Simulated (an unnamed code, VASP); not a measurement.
# Sb in VASP and in the unnamed code

```
Sb
1.0
    -2.96506    2.96350    1.57798
     2.96350   -2.96506    1.57798
     2.98450    2.98450   -1.58084
Sb
2
Direct
  0.00014 0.99986 0.00000
  0.74986 0.25014 0.50000
```

Alike in both runs: task single point; functional r2SCAN; k mesh 13 × 13 × 8; occupations fermi-dirac, width 0.1 eV; no spin polarisation.

```csv
,VASP,unnamed code
version,VASP 6.6.1,unnamed code
potentials or method,"VASP PAW PBE potentials, release 64 (Sb)","plane waves (500 eV) with PAW, scalar-relativistic"
plane-wave cutoff (eV),520,500
valence electrons in the cell,10,30
```

VASP gave:

- pressure (GPa): 2.8
- traceless stress, the component that is largest in VASP (GPa): -0.54

Problem. What did the unnamed code give for the same quantities?

Solution. Pressure (GPa): 2.8; traceless stress, the component that is largest in VASP (GPa): -0.52.

VASP's potentials were made for PBE, not for r2SCAN. VASP's potentials hold 10 valence electrons a cell and the unnamed code's 30, so a difference there can come from the potentials and not from the codes.

Neither program's run includes spin-orbit coupling.

Cost of the runs:

- unnamed code: 76 s of wall time on 1 thread of an Intel Xeon Platinum 8259CL (Skylake/Cascade Lake), started by `dft run input.yaml --threads 1 --pin off --max-ram 3584MiB --backend cpu --events-out ev --progress --plain --runs-dir out`.

Each time is that of a single run on a host shared with other jobs, which can slow it. A run may also have computed things that aren't shown. The unnamed code was a development build. These times show the scale of the cost.
